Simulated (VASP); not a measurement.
The system is Co.

```
Co
1.0
    -1.36323    1.36323    1.36323
     1.36323   -1.36323    1.36323
     1.36323    1.36323   -1.36323
Co
1
Direct
  0.00000 0.00000 0.00000
```

Base run:

- Program: VASP 6.6.1
- Functional: PBEsol
- Potentials or basis: VASP PAW PBE potentials, release 64 (Co)
- Cutoff: 520 eV
- k mesh: 16 × 16 × 16
- Occupations: fermi-dirac, width 0.1 eV
- Spin: no spin polarisation

Its results: pressure -1.0 GPa.

Task: The run is repeated on the same cell with these changes: potentials or basis from VASP PAW PBE potentials, release 64 (Co) to VASP PAW PBE potentials, release 64 (Co_sv); cutoff from 520 eV to 600 eV; further incar settings from ALGO = Normal; EDIFF = 1e-06; NBANDS = 10 to ALGO = Normal; EDIFF = 1e-06; NBANDS = 14; valence electrons from 9 to 17. What comes out?

Result: Pressure -3.7 GPa.

Caveats: the PAW data sets were made with another functional, which shifts forces and pressure a little; the run has no spin polarisation.

Of two timed runs behind this (PBEsol single point), the shorter took 11 s of wall time and the longer 16 s, on one MPI rank of AMD EPYC 7R43 (Zen 3) or Intel Xeon 6975P-C (Granite Rapids). Launch command: `mpirun -np 1 vasp_std > vasp.out`. The hosts were shared with other jobs.
